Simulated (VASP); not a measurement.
Write the native input for VASP 6.6.1 that does the following.

* Task: single point
* Functional: PBE
* Potentials or basis: VASP PAW PBE potentials, release 64 (Mg, Ti_sv, N)
* Cutoff: 600 eV
* k mesh: 6 × 6 × 6
* Occupations: gaussian, width 0.1 eV
* Spin: no spin polarisation
* Dipole correction: no
* Further INCAR settings: ALGO = Normal; EDIFF = 1e-06; NBANDS = 26

The structure of Mg3TiN3 lies in POSCAR:

```
Mg3TiN3
1.0
    3.0584571295      1.7658010470      2.5031091055
   -3.0584571295      1.7658010470      2.5031091055
    0.0000000000     -3.5316020940      2.5031091055
Mg Ti N
3 1 3
Direct
    0.5015254679      0.9968584204      0.5015254679
    0.9968584204      0.5015254679      0.5015254679
    0.5015254679      0.5015254679      0.9968584204
    0.0234833994      0.0234833994      0.0234833994
    0.9963984913      0.4838850727      0.9963984913
    0.4838850727      0.9963984913      0.9963984913
    0.9963984913      0.9963984913      0.4838850727
```

The input as run:

INCAR

```
SYSTEM = Mg3TiN3
  PREC = Accurate
  ENCUT = 600
  EDIFF = 1E-6
  ISMEAR = 0
  SIGMA = 0.1
  LREAL = .FALSE.
  LASPH = .TRUE.
  NELM = 120
  ALGO = Normal
  ISIF = 2
  LWAVE = .FALSE.
  LCHARG = .FALSE.
  GGA = PE
  NBANDS = 26
  GGA_COMPAT = .FALSE.
```

KPOINTS

```
regular mesh
0
G
  6 6 6
  0 0 0
```

Potentials or basis: VASP PAW PBE potentials, release 64 (Mg, Ti_sv, N).

Command:

```console
$ cat potpaw_PBE.64/Mg/POTCAR potpaw_PBE.64/Ti_sv/POTCAR potpaw_PBE.64/N/POTCAR > POTCAR
$ mpirun -np 1 vasp_std > vasp.out
```

Results of the run:

```json
{
 "Pressure": "-0.5 GPa",
 "Largest force": "0.026 eV/Å",
 "Band gap on the k mesh": "zero (an odd number of electrons rules out a gap without spin polarisation)"
}
```

Caveat: an odd number of electrons without spin polarisation forces a metal; a magnetic or distorted state may lie lower.

It took 42 s on 1 thread of AMD EPYC 9R45 96-Core Processor (Zen 5), with other jobs on the host, peak memory 0.22 GiB.
